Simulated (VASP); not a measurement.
# Al3InN4 (Cm) in VASP: single point with PBEsol

Aim: the single point of Al3InN4 with PBEsol.

Everything below comes from runs of VASP 6.6.1. Logs are shortened: lines on timing, memory, paths and dates and some standing lists are left out, and cuts for length are marked.

**1. The cell of the first run**

It takes space group Cm (No. 8, monoclinic). Conventional cell: a = 11.753 Å, b = 3.175 Å, c = 5.520 Å, α = 90.00°, β = 117.61°, γ = 90.00°. Within 2.7 Å of In (site symmetry m) lie 4 N at 2.07 to 2.11 Å. Within 2.5 Å of Al (site symmetry m) lie 4 N at 1.85 to 1.96 Å. Within 2.5 Å of Al (site symmetry m) lie 4 N at 1.86 to 1.94 Å. Al (site symmetry m) has 4 N at 1.90 to 1.96 Å within 2.5 Å. Within 2.5 Å of N (site symmetry m) lie 3 Al at 1.90 to 1.91 Å and 1 In at 2.11 Å. Within 2.6 Å of N (site symmetry m) lie 4 Al at 1.94 to 1.96 Å. Within 2.5 Å of N (site symmetry m) lie 2 Al at 1.85 to 1.86 Å and 2 In at 2.07 Å. N (site symmetry m) has 3 Al at 1.89 to 1.90 Å and 1 In at 2.09 Å within 2.5 Å.

**2. Single point, PBEsol (strained cell)**

INCAR reads:

```
SYSTEM = Al3InN4
  PREC = Accurate
  ENCUT = 600
  EDIFF = 1E-6
  ISMEAR = 0
  SIGMA = 0.02
  LREAL = .False.
  LASPH = .True.
  NELM = 120
  ALGO = Normal
  ISIF = 2
  LWAVE = .False.
  LCHARG = .False.
  GGA = PS
  NBANDS = 31
  GGA_COMPAT = .False.
```

KPOINTS reads:

```
regular mesh
0
Gamma
  10 6 10
  0 0 0
```

POSCAR reads:

```
Al3InN4
1.0
   -3.1749528996      0.0000000000      0.0000000000
    0.0000000000      5.5195823774      0.0193378759
    1.5874764498     -2.7775099805     -5.2167370111
In Al N
1 3 4
Direct
   -0.0037241763      0.3253064377     -0.0074483526
    0.5007266546      0.8368104976      0.0014533091
    0.7538759225      0.4216388147      0.5077518450
    0.2427984956      0.9099204386      0.4855969913
    0.7939145377      0.1246288036      0.5878290753
    0.3125875562      0.6510431671      0.6251751125
    0.5753407893      0.2166090036      0.1506815786
    0.0604802205      0.7500428370      0.1209604409
```

Potentials or basis: VASP PAW PBE potentials, release 64 (In_d, Al, N).

Run with:

```sh
> cat potpaw_PBE.64/In_d/POTCAR potpaw_PBE.64/Al/POTCAR potpaw_PBE.64/N/POTCAR > POTCAR
> mpirun -np 1 vasp_std > vasp.out
```

OUTCAR:

```text
SYSTEM = Al3InN4
   PREC = Accurate
   ENCUT = 600
   EDIFF = 1E-6
   ISMEAR = 0
   LREAL = .False.
   LASPH = .True.
   NELM = 120
   ISIF = 2
   GGA = PS

 ion  position               nearest neighbor table
   1  0.996  0.325  0.993-   7 2.07   7 2.07   8 2.09   5 2.11   2 3.15   2 3.15   3 3.15   4 3.16
                             4 3.20   4 3.20   2 3.22   2 3.22   3 3.25   3 3.25
   2  0.501  0.837  0.001-   7 1.85   8 1.89   8 1.89   6 1.96   4 3.13   4 3.13   1 3.15   1 3.15
                             3 3.16   3 3.16   3 3.20   1 3.22   1 3.22   4 3.26
   3  0.754  0.422  0.508-   7 1.86   5 1.91   6 1.94   6 1.94   1 3.15   2 3.16   2 3.16   4 3.18
                             4 3.18   4 3.19   4 3.19   2 3.20   1 3.25   1 3.25
   4  0.243  0.910  0.486-   5 1.90   5 1.90   8 1.90   6 1.96   2 3.13   2 3.13   1 3.16   3 3.18
                             3 3.18   3 3.19   3 3.19   1 3.20   1 3.20   2 3.26
   5  0.794  0.125  0.588-   4 1.90   4 1.90   3 1.91   1 2.11
   6  0.313  0.651  0.625-   3 1.94   3 1.94   4 1.96   2 1.96
   7  0.575  0.217  0.151-   2 1.85   3 1.86   1 2.07   1 2.07
   8  0.060  0.750  0.121-   2 1.89   2 1.89   4 1.90   1 2.09

  LATTYP: Found a base centered monoclinic cell.
 ALAT       =    11.7527730856
 B/A-ratio  =     0.2701450012
 C/A-ratio  =     0.4696437353
 COS(beta)  =    -0.4635240644

  Lattice vectors:

 A1 = (  -1.5874764498,  -2.7420723969,   5.1973991352)
 A2 = (   1.5874764498,  -2.7420723969,   5.1973991352)
 A3 = (   0.0000000000,   5.5195823774,   0.0193378759)

Analysis of symmetry for initial positions (statically):
=====================================================================
 Subroutine PRICEL returns:
 Original cell was already a primitive cell.

 Routine SETGRP: Setting up the symmetry group for a
 base centered monoclinic supercell.

 Subroutine GETGRP returns: Found  2 space group operations
 (whereof  2 operations were pure point group operations)
 out of a pool of  4 trial point group operations.

The static configuration has the point symmetry C_1h.

Analysis of symmetry for dynamics (positions and initial velocities):
=====================================================================
 Subroutine PRICEL returns:
 Original cell was already a primitive cell.

 Routine SETGRP: Setting up the symmetry group for a
 base centered monoclinic supercell.

 Subroutine GETGRP returns: Found  2 space group operations
 (whereof  2 operations were pure point group operations)
 out of a pool of  4 trial point group operations.

The dynamic configuration has the point symmetry C_1h.

 Subroutine INISYM returns: Found  2 space group operations
 (whereof  2 operations are pure point group operations),
 and found     1 'primitive' translations
[... 112 lines left out ...]
   NFREE  =      0    steps in history (QN), initial steepest desc. (CG)
   ISIF   =      2    stress and relaxation
   ISYM   =      2    0-nonsym 1-usesym 2-fastsym
   POTIM  = 0.5000    time-step for ionic-motion
   TEBEG  =    0.0;   TEEND  =   0.0 temperature during run
   PSTRESS=    0.0 pullay stress
   NELECT =      42.0000    total number of electrons
   NUPDOWN=      -1.0000    fix difference up-down
   EMIN   =  10.00;   EMAX   =-10.00  energy-range for DOS
   EFERMI =   0.00;   METHOD = LEGACY
   ISMEAR =     0;   SIGMA  =   0.02  broadening in eV -4-tet -1-fermi 0-gaus
   EFERMI_NEDOS =   21; number of points for ismear=-14 and -15
   IALGO  =     38    algorithm
   IMIX   =      4    mixing-type and parameters
     AMIX     =   0.40;   BMIX     =  1.00
     AMIX_MAG =   1.60;   BMIX_MAG =  1.00
  volume/ion in A,a.u.               =      11.41        76.97
  Fermi-wavevector in a.u.,A,eV,Ry     =   1.264001  2.388615 21.738006  1.597698
  Thomas-Fermi vector in A             =   2.397329
   LORBIT       =      0    0 simple, 1 ext, 2 COOP (PROOUT), +10 PAW based schemes
   GGA     = PS    functional components
   LHFCALC =     F    Hartree Fock is set to
   AEXX    =    0.0000 exact exchange contribution
   IVDW    =     0    specifies the selected vdW correction
   LEPSILON=     F    determine dielectric tensor
   LRPA    =     F    only Hartree local field effects (RPA)
 non-spin polarized calculation
 Gauss-broadening in eV      SIGMA  =   0.02
  energy-cutoff  :      600.00
  volume of cell :       91.25
 maximum number of plane-waves:      3074
 NGX is ok and might be reduce to    28
   NGX = 13   NGY = 23   NGZ = 25

 number of electron      41.9999999 magnetization

 Free energy of the ion-electron system (eV)
  ---------------------------------------------------
  ext. energy  EPLUGINS =         0.00000000
  ---------------------------------------------------
  free energy    TOTEN  =       -57.93636642 eV

  energy without entropy =      -57.93636642  energy(sigma->0) =      -57.93636642

 E-fermi :   6.8937     XC(G=0): -11.2049

 val. band max:        6.7346753506   @ k =   0.0000   0.0000   0.0000
 cond. band min:       8.9977498804   @ k =   0.0000   0.0000   0.0000
 fundamental gap:      2.2630745299
 Fermi energy:         6.8936938447

 k-point     1 :       0.0000    0.0000    0.0000
  band No.  band energies     occupation
      1      -8.6790      2.00000
      2      -7.7166      2.00000
      3      -7.5529      2.00000
      4      -6.4769      2.00000
      5      -6.2022      2.00000
      6      -6.1878      2.00000
[... 805 lines left out ...]
     30      16.3674      0.00000
     31      17.1745      0.00000

 [... further k-points ...]
[... 5 lines left out ...]
  --------------------------------------------------------------------------------------
  -------------------------------------------------------------------------------------
  Total        2.5156876      2.4670193      1.1685068      0.0000000      0.0261055      0.0000000
  in kB       44.1708445     43.3163199     20.5168296      0.0000000      0.4583642      0.0000000
  external PRESSURE =      36.0013313 kB  Pullay stress =       0.0000000 kB

 VOLUME and BASIS-vectors are now :
 -----------------------------------------------------------------------------
  energy-cutoff  :      600.00
  volume of cell :       91.25
      direct lattice vectors                 reciprocal lattice vectors
    -3.174952900  0.000000000  0.000000000    -0.314965302  0.000336422 -0.096024472
     0.000000000  5.519582377  0.019337876     0.000000000  0.181511709 -0.096640981
     1.587476450 -2.777509981 -5.216737011     0.000000000  0.000672844 -0.192048943

 POSITION                                       TOTAL-FORCE (eV/Angst)
 -----------------------------------------------------------------------------------
     -1.58748     -0.96127     -5.17159        -0.000000     -0.003559     -0.004159
     -1.58748      4.61481      0.00860        -0.000000      0.001304      0.001343
     -1.58748      0.91698     -2.64065        -0.000000      0.002920      0.001820
      0.00000      3.67363     -2.51564        -0.000000     -0.003657     -0.000085
     -1.58748     -0.94480     -3.06414        -0.000000      0.000640      0.005169
      0.00000      1.85706     -3.24878         0.000000      0.000694     -0.004768
     -1.58748      0.77707     -0.78188        -0.000000     -0.004258     -0.002975
     -0.00000      3.80395     -0.61651        -0.000000      0.005916      0.003656
 -----------------------------------------------------------------------------------
    total drift:                                0.000007     -0.000309     -0.001601

  FREE ENERGIE OF THE ION-ELECTRON SYSTEM (eV)
  ---------------------------------------------------
  free  energy   TOTEN  =       -57.9363664170 eV

  energy  without entropy=      -57.9363664170  energy(sigma->0) =      -57.93636642
```

stdout:

```text
POSCAR found type information on POSCAR InAlN
 POSCAR found :  3 types and       8 ions
 scaLAPACK will be used
 -----------------------------------------------------------------------------
|                                                                             |
|                                                                             |
|     You enforced a specific xc type in the INCAR file but a different       |
|     I HOPE YOU KNOW WHAT YOU ARE DOING!                                     |
|                                                                             |
 -----------------------------------------------------------------------------

 LDA part: xc-table for (Slater+PW92), standard interpolation
 POSCAR, INCAR and KPOINTS ok, starting setup
 FFT: planning ... GRIDC
 FFT: planning ... GRID_SOFT
 FFT: planning ... GRID
 WAVECAR not read
 entering main loop
```

Run time: 21 min. Hardware: 1 thread of Intel Xeon 8259CL, shared host; peak memory 0.63 GiB.

What came out:

```
Free energy            : -57.9364 eV
Pressure               : 3.6 GPa
Largest force          : 0.007 eV/Å
Band gap on the k mesh : 2.26 eV
```

Forces in eV/Å, atoms in the order of the input:
```
In   0.000 -0.004 -0.004
Al   0.000  0.001  0.001
Al   0.000  0.003  0.002
Al   0.000 -0.004  0.000
N    0.000  0.001  0.005
N    0.000  0.001 -0.005
N    0.000 -0.004 -0.003
N    0.000  0.006  0.004
```

Stress tensor (GPa, compression positive):
```
4.42 0.00 0.00
0.00 4.33 0.05
0.00 0.05 2.05
```

Caveat: the cell differs from its parent crystal (strained cell); the cell stands under pressure; the PAW data sets were made with another functional, which shifts forces and pressure a little; spin-orbit coupling is left out, which moves the levels of the heavy elements.
